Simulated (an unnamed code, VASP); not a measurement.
**Two plane-wave programs on SrMg**

The input INCAR:

```
PREC     = Accurate       # precision mode
ENCUT    = 520            # plane-wave cutoff, eV
EDIFF    = 1E-8           # SCF threshold, eV
ISMEAR   = -1             # smearing method
SIGMA    = 0.05           # smearing width, eV
LREAL    = F              # projectors in reciprocal space
LASPH    = T              # aspherical terms in the spheres
NELM     = 80             # most SCF steps
ALGO     = Normal         # electronic algorithm
ISIF     = 2              # what is computed and relaxed
LWAVE    = F              # write WAVECAR
LCHARG   = F              # write CHGCAR
LEFG     = T            
NBANDS   = 13             # bands
```

KPOINTS

```
Automatic mesh
0
Gamma
  9 9 9
```

Contents of POSCAR:

```
SrMg
1.0
    3.9000000000      0.0000000000      0.0000000000
    0.0000000000      3.9000000000      0.0000000000
    0.0000000000      0.0000000000      3.9000000000
Sr Mg
1 1
Direct
    0.5000000000      0.5000000000      0.5000000000
    0.0000000000      0.0000000000      0.0000000000
```

Input for the unnamed code:

```yaml
crystal:
  lattice:
    - [3.9, 0.0, 0.0]
    - [0.0, 3.9, 0.0]
    - [0.0, 0.0, 3.9]
  atoms:
    - { symbol: Sr, position: [0.5, 0.5, 0.5] }
    - { symbol: Mg, position: [0.0, 0.0, 0.0] }
kpoints:
  mp_grid: { grid: [9, 9, 9] }
  band_path:
    path:
      - [0.0, 0.0, 0.0]
      - [0.0, 0.5, 0.0]
      - [0.5, 0.5, 0.0]
      - [0.0, 0.0, 0.0]
      - [0.5, 0.5, 0.5]
      - [0.0, 0.5, 0.0]
      - [0.5, 0.5, 0.5]
      - [0.5, 0.5, 0.0]
    npoints: 6
scf:
  occupations: { method: fermi_dirac, width: 0.05 }
hamiltonian:
  xc: lda
  pseudopotentials: { kind: paw }
output:
  forces: true
  stress: true
  eigenvalues: true
  efg: { contact_densities: true }
  populations: true
```

Change from the starting cell: volume scaled by 1, PAW files.

Alike in both runs: task electric field gradients; functional LDA; k mesh 9 × 9 × 9; occupations fermi-dirac, width 0.05 eV; no spin polarisation.

|  | VASP | unnamed code |
| --- | --- | --- |
| version | VASP 6.6.1 | unnamed code |
| potentials or method | VASP PAW LDA potentials, release 64 (Sr_sv, Mg) | PAW with the unnamed code's default frozen-core files, scalar-relativistic |
| plane-wave cutoff (eV) | 520 | 420 |
| valence electrons in the cell | 12 | 20 |

VASP gave:

```
pressure (GPa) : 3.3
```

Task: Which values does the unnamed code return?

Result: Pressure (GPa): 3.4.

LDA's correlation is that of Perdew and Zunger in VASP and of Perdew and Wang (1992) in the unnamed code. VASP's potentials hold 12 valence electrons a cell and the unnamed code's 20, so a difference there can come from the potentials and not from the codes.

Cost of the runs:

|  | unnamed code | VASP |
| --- | --- | --- |
| wall time | 3 s | not given |
| run on | 1 thread | 1 core |
| processor | Arm Neoverse V2 | Intel Xeon 8259CL |
| launch command | `dft run input.yaml --threads 1 --pin off --max-ram 2048MiB --backend cpu --events-out ev --progress --plain --runs-dir out` | `mpirun -np 1 vasp_std > vasp.out` |

Each run was timed once on a host shared with other jobs, which can slow it. A time includes anything else that the run computed. The unnamed code was a development build.
